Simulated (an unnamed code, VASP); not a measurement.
Two plane-wave programs on Mg3Co2C

```
Mg Co C
1.0
     3.60150    0.00000    0.00000
     0.00000    3.60150    0.00000
     0.00000    0.00000    9.84918
Mg Co C
3 2 1
Direct
  0.50000 0.50000 0.80636
  0.50000 0.50000 0.19364
  0.50000 0.50000 0.50000
  0.00000 0.50000 0.00000
  0.50000 0.00000 0.00000
  0.00000 0.00000 0.00000
```

Alike in both runs: functional PBE; k mesh 8 × 8 × 4; occupations gaussian, width 0.1 eV; no spin polarisation.

The unnamed code relaxed the structure, and its values are those at the end. VASP's run is a single point on that final structure, the one shown.

|  | VASP | unnamed code |
| --- | --- | --- |
| version | VASP 6.6.1 | unnamed code |
| potentials or method | VASP PAW PBE potentials, release 64 (Mg, Co, C) | scalar-relativistic, plane waves, PAW |
| plane-wave cutoff (eV) | 520 | 420 |
| valence electrons in the cell | 28 | 68 |

The unnamed code gave:

```
gap on the k mesh at the Fermi level (eV) : none
pressure (GPa)                            : 0.0
rms of the force components (eV/Å)        : 0.000
```

Question: Which values does VASP return?

Answer: gap on the k mesh at the Fermi level (eV): none; pressure (GPa): -0.1; rms of the force components (eV/Å): 0.009.

A gap of «none» marks a metal or a gap that the smearing closes. VASP's potentials hold 28 valence electrons a cell and the unnamed code's 68, so a difference there can come from the potentials and not from the codes.

Cost of the runs:

- unnamed code: 77 s of wall time on 1 thread of an Arm Neoverse V1, started by `dft run input.yaml --threads 1 --pin off --max-ram 2560MiB --backend cpu --events-out ev --progress --plain --runs-dir out`.

Each time is that of a single run on a shared host, so it is rough. The unnamed code's time covers its whole relaxation, of 4 steps. The unnamed code was a development build.
